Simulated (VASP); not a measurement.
Write the native input for VASP 6.6.1 that does the following.

```yaml
Task: single point
Functional: LDA
Potentials_or_basis: VASP PAW LDA potentials, release 64 (Si)
Cutoff: 520 eV
k_mesh: 2 × 2 × 2
Occupations: fermi-dirac, width 0.05 eV
Spin: no spin polarisation
Dipole_correction: no
Further_INCAR_settings: LREAL = Auto; ALGO = Normal; EDIFF = 1e-07; NBANDS = 48
```

The structure of Si (a cell with a defect) lies in POSCAR:

```
Si
1.0
    0.0000000000      5.4300000000      5.4300000000
    5.4300000000      0.0000000000      5.4300000000
    5.4300000000      5.4300000000      0.0000000000
Si
17
Direct
    0.0306101289     -0.0095130755     -0.0103460405
    0.1379026703      0.1232258748      0.1211717311
   -0.0012237569      0.0171458564      0.4922657459
    0.1379340700      0.1232475138      0.6181169429
   -0.0020244936      0.4943388582      0.0148320442
    0.1373266114      0.6189544199      0.1221120626
   -0.0021129834      0.4943717311      0.4933632597
    0.0556380295      0.6499695212      0.6474328729
    0.5098304788      0.0014542357      0.0013783610
    0.6573064457      0.1147871087      0.1142057090
    0.5098837937      0.0012438306      0.4878399632
    0.6250139042      0.1601074586      0.6076015654
    0.5093408840      0.4884412523      0.0011534070
    0.6243639042      0.6078506446      0.1596403315
    0.4377025783      0.5209797422      0.5207583794
    0.6242695212      0.6078396869      0.6085035912
    0.6304037753      0.7909010129      0.7896973297
```

The input as run:

INCAR

```
ALGO = Normal
EDIFF = 1E-7
ENCUT = 520
ISIF = 2
ISMEAR = -1
LASPH = T
LCHARG = F
LREAL = Auto
LWAVE = F
NBANDS = 48
NELM = 80
PREC = Accurate
SIGMA = 0.05
```

KPOINTS

```
k-points
0
Gamma
  2 2 2
```

Potentials or basis: VASP PAW LDA potentials, release 64 (Si).

The run is started by

```bash
$ cat potpaw_LDA.64/Si/POTCAR > POTCAR
$ mpirun -np 1 vasp_std > vasp.out
```

Results of the run:

```yaml
Pressure: 0.9 GPa
Largest_force: 0.068 eV/Å
Band_gap_on_the_k_mesh: zero (bands 34 and 35 overlap by 0.03 eV)
```

Caveat: the k points lie up to 0.50 Å⁻¹ apart.

Wall time 83 s on 1 thread of Intel(R) Xeon(R) 6975P-C (Granite Rapids), with other jobs on the host, peak memory 0.37 GiB.
